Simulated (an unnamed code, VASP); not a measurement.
# One calculation of BaS, two programs

The input INCAR:

```
PREC = Accurate
ENCUT = 520
EDIFF = 1E-7
ISMEAR = 0
SIGMA = 0.05
LREAL = F
LASPH = T
NELM = 100
ALGO = Normal
ISIF = 2
LWAVE = F
LCHARG = F
GGA = PE
NBANDS = 15
```

KPOINTS

```
Automatic mesh
0
Gamma
  10 10 10
```

POSCAR

```
BaS
1.0
   -0.0072870757      3.2407060822      3.2710359480
    3.2176817813      0.0022664308      3.2614824416
    3.2112464657      3.2247172602      0.0087017464
Ba S
1 1
Direct
    0.4904589176      0.4868873371      0.5182620508
    0.0095410824      0.0131126629     -0.0182620508
```

Input for the unnamed code:

```yaml
crystal:
  lattice:
    - [-0.0072870757, 3.2407060822, 3.271035948]
    - [3.2176817813, 0.0022664308, 3.2614824416]
    - [3.2112464657, 3.2247172602, 0.0087017464]
  atoms:
    - { symbol: Ba, position: [0.4904589176, 0.4868873371, 0.5182620508] }
    - { symbol: S, position: [0.0095410824, 0.0131126629, -0.0182620508] }
basis:
  ecutwfc: 420
  ecutrho_ratio: 4
kpoints:
  mp_grid: { grid: [10, 10, 10] }
hamiltonian:
  xc: pbe
scf:
  occupations: { method: gaussian, width: 0.05 }
output:
  forces: true
  stress: true
  eigenvalues: true
```

Change from the starting cell: all atoms moved at random (sigma 0.06 Å), cell strained at random (1 %).

Alike in both runs: task single point; functional PBE; k mesh 10 × 10 × 10; occupations gaussian, width 0.05 eV; no spin polarisation.

|  | VASP | unnamed code |
| --- | --- | --- |
| version | VASP 6.6.1 | unnamed code |
| potentials or method | VASP PAW PBE potentials, release 64 (Ba_sv, S) | scalar-relativistic, plane waves, PAW |
| plane-wave cutoff (eV) | 520 | 420 |
| valence electrons in the cell | 16 | 16 |

VASP gave:

* gap on the k mesh at the Fermi level (eV): 2.22
* least direct gap on the mesh (eV): 2.35
* pressure (GPa): -0.1
* traceless stress, the component that is largest in VASP (GPa): 0.13
* rms of the force components (eV/Å): 0.152

Question: Estimate the unnamed code's values.

Answer: gap on the k mesh at the Fermi level (eV): 2.31; least direct gap on the mesh (eV): 2.41; pressure (GPa): -0.6; traceless stress, the component that is largest in VASP (GPa): 0.12; rms of the force components (eV/Å): 0.138.

Atom by atom the forces differ by 0.014 eV/Å (rms over components).

Spin-orbit coupling is off throughout.

Run times:

|  | unnamed code | VASP |
| --- | --- | --- |
| wall time | 21 s | not given |
| run on | 4 threads | 1 core |
| processor | Arm Neoverse N1 | Intel Xeon 6975P-C (Granite Rapids) |
| launch command | `dft run input.yaml --threads 4 --pin off --max-ram 7168MiB --backend cpu --events-out ev --progress --plain --runs-dir out` | `mpirun -np 1 vasp_std > vasp.out` |

Each run was timed once on a host shared with other jobs, which can slow it. A time includes anything else that the run computed. The unnamed code was a development build. These times show the scale of the cost.
